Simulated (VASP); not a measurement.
Wanted: the native input for a VASP 6.6.1 run.

- Task: single point
- Functional: PBE
- Potentials or basis: VASP PAW PBE potentials, release 64 (Si, C)
- Cutoff: 600 eV
- k mesh: 12 × 12 × 6
- Occupations: gaussian, width 0.02 eV
- Spin: no spin polarisation
- Dipole correction: no
- Further INCAR settings: ALGO = Normal; EDIFF = 1e-06; NBANDS = 16

The structure of SiC lies in POSCAR:

```
SiC
1.0
    3.0800000000      0.0000000000      0.0000000000
   -1.5400000000      2.6673582000      0.0000000000
    0.0000000000      0.0000000000      5.0500000000
Si C
2 2
Direct
    0.3333333000      0.6666667000      0.0000000000
    0.6666667000      0.3333333000      0.5000000000
    0.3333333000      0.6666667000      0.3770000000
    0.6666667000      0.3333333000      0.8770000000
```

The input as run:

INCAR

```
SYSTEM = SiC
ALGO = Normal
EDIFF = 1E-6
ENCUT = 600
GGA = PE
GGA_COMPAT = .False.
ISIF = 2
ISMEAR = 0
LASPH = .True.
LCHARG = .False.
LREAL = .False.
LWAVE = .False.
NBANDS = 16
NELM = 120
PREC = Accurate
SIGMA = 0.02
```

KPOINTS

```
k-points
0
Gamma
  12 12 6
  0 0 0
```

Potentials or basis: VASP PAW PBE potentials, release 64 (Si, C).

Run with:

```sh
$ cat potpaw_PBE.64/Si/POTCAR potpaw_PBE.64/C/POTCAR > POTCAR
$ mpirun -np 1 vasp_std > vasp.out
```

It gave:

The pressure is 2.6 GPa, the largest force is 0.097 eV/Å and the band gap on the k mesh is 2.33 eV (least direct gap 3.97 eV).

Run time: 47 s on 1 thread of Intel(R) Xeon(R) Processor (Emerald Rapids), on a shared host, peak memory 0.2 GiB.
